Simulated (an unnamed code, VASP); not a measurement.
## One calculation of In4O, two programs

File INCAR:

```
PREC = Accurate
ENCUT = 600
EDIFF = 1E-6
ISMEAR = 0
SIGMA = 0.1
LREAL = False
LASPH = True
NELM = 80
ALGO = Normal
ISIF = 3
LWAVE = False
LCHARG = False
GGA = PE
IBRION = 2
NSW = 100
EDIFFG = -0.01
```

Contents of KPOINTS:

```
regular mesh
0
Gamma
  10 10 6
```

Contents of POSCAR:

```
In4O
1.0
    4.3593171949      0.0000000000      0.0000000000
    0.0000000000      4.3593171949      0.0000000000
    0.0000000000      0.0000000000      6.5054135030
In O
4 1
Direct
    0.0000000000      0.5000000000      0.7538022480
    0.5000000000      0.0000000000      0.7538022480
    0.0000000000      0.5000000000      0.2461977520
    0.5000000000      0.0000000000      0.2461977520
    0.0000000000      0.0000000000      0.0000000000
```

Input for the unnamed code:

```yaml
crystal:
  lattice:
    - [4.3593171949, 0.0, 0.0]
    - [0.0, 4.3593171949, 0.0]
    - [0.0, 0.0, 6.505413503]
  atoms:
    - { symbol: In, position: [0.0, 0.5, 0.753802248] }
    - { symbol: In, position: [0.5, 0.0, 0.753802248] }
    - { symbol: In, position: [0.0, 0.5, 0.246197752] }
    - { symbol: In, position: [0.5, 0.0, 0.246197752] }
    - { symbol: O, position: [0.0, 0.0, 0.0] }
basis:
  ecutwfc: 420
kpoints:
  mp_grid: { grid: [10, 10, 6] }
hamiltonian:
  xc: pbe
scf:
  occupations: { method: gaussian, width: 0.1 }
output:
  forces: true
  stress: true
  eigenvalues: true
  write_density: true
  write_potential: true
  elf: true
  volumetric_format: npy
relax:
  adjacent_minimum: "off"
  f_tol: 0.01
  max_steps: 80
  cell: { stress_tol: 0.05 }
```

Alike in both runs: task relaxation of cell and atoms; functional PBE; k mesh 10 × 10 × 6; occupations gaussian, width 0.1 eV; no spin polarisation.

|  | VASP | unnamed code |
| --- | --- | --- |
| version | VASP 6.6.1 | unnamed code |
| potentials or method | VASP PAW PBE potentials, release 64 (In_d, O) | scalar-relativistic, plane waves, PAW |
| plane-wave cutoff (eV) | 600 | 420 |
| valence electrons in the cell | 58 | 58 |

```tsv
	VASP	unnamed code	unnamed code less VASP
gap on the k mesh at the Fermi level, each at its own relaxed structure (eV)	none	none	-
relaxed volume (Å³/atom)	25.10	25.10	-0.002
relaxed length of the cell vector where the two differ most in proportion (Å)	6.486	6.494	+0.0079
```

A gap of «none» marks a metal or a gap that the smearing closes.

Run times:

- unnamed code: 230 s of wall time on 1 thread of an Intel Xeon at 2.5 GHz (Skylake/Cascade Lake), started by `dft run input.yaml --threads 1 --pin off --max-ram 2560MiB --backend cpu --events-out ev --progress --plain --runs-dir out`.

Each time is that of a single run on a host shared with other jobs, which can slow it. The unnamed code's time covers its whole relaxation, of 5 steps. The unnamed code was a development build.
